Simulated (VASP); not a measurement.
Here is a VASP 6.6.1 calculation.

Contents of INCAR:

```
SYSTEM = ZrB2
PREC     = Accurate       ! precision mode
ENCUT    = 420            ! plane-wave cutoff, eV
EDIFF    = 1E-8           ! SCF threshold, eV
ISMEAR   = -1             ! smearing method
SIGMA    = 0.05           ! smearing width, eV
LREAL    = .FALSE.        ! projectors in reciprocal space
LASPH    = .TRUE.         ! aspherical terms in the spheres
NELM     = 120            ! most SCF steps
ALGO     = Normal         ! electronic algorithm
ISIF     = 2              ! what is computed and relaxed
LWAVE    = .FALSE.        ! write WAVECAR
LCHARG   = .FALSE.        ! write CHGCAR
GGA      = CA             ! functional
LEFG     = .TRUE.       
NBANDS   = 16             ! bands
GGA_COMPAT= .FALSE.
```

File KPOINTS:

```
Automatic mesh
0
G
  12 12 9
  0 0 0
```

POSCAR

```
ZrB2
1.0
    3.1649998255      0.0000000000      0.0000000000
   -1.5824999128      2.7409702519      0.0000000000
    0.0000000000      0.0000000000      3.5904000000
Zr B
1 2
Direct
    0.0000000000      0.0000000000      0.0000000000
    0.3333333333      0.6666666667      0.5000000000
    0.6666666667      0.3333333333      0.5000000000
```

Potentials or basis: VASP PAW LDA potentials, release 64 (Zr_sv, B).

Launch:

```bash
$ cat potpaw_LDA.64/Zr_sv/POTCAR potpaw_LDA.64/B/POTCAR > POTCAR
$ mpirun -np 1 vasp_std > vasp.out
```

Task: Predict the pressure.

Result: -11.0 GPa.

Task: What does it give for the band gap on the k mesh?

Result: Zero (bands 9 and 10 overlap by 1.24 eV).

Stress tensor (GPa, compression positive):
```
 -9.29   0.00   0.00
  0.00  -9.29   0.00
  0.00   0.00 -14.29
```

Caveat: the cell differs from its parent crystal (zz strain of +2 %); the stress differs along the axes, from -14 to -9 GPa; without QUAD_EFG the Cq values of the log hold for a quadrupole moment of 1 mb, not for the nuclei.

Timing: the VASP run behind this (3 atoms in its input) took 33 s on one MPI rank of Intel Xeon 8481C. The host was shared, so the time is rough.
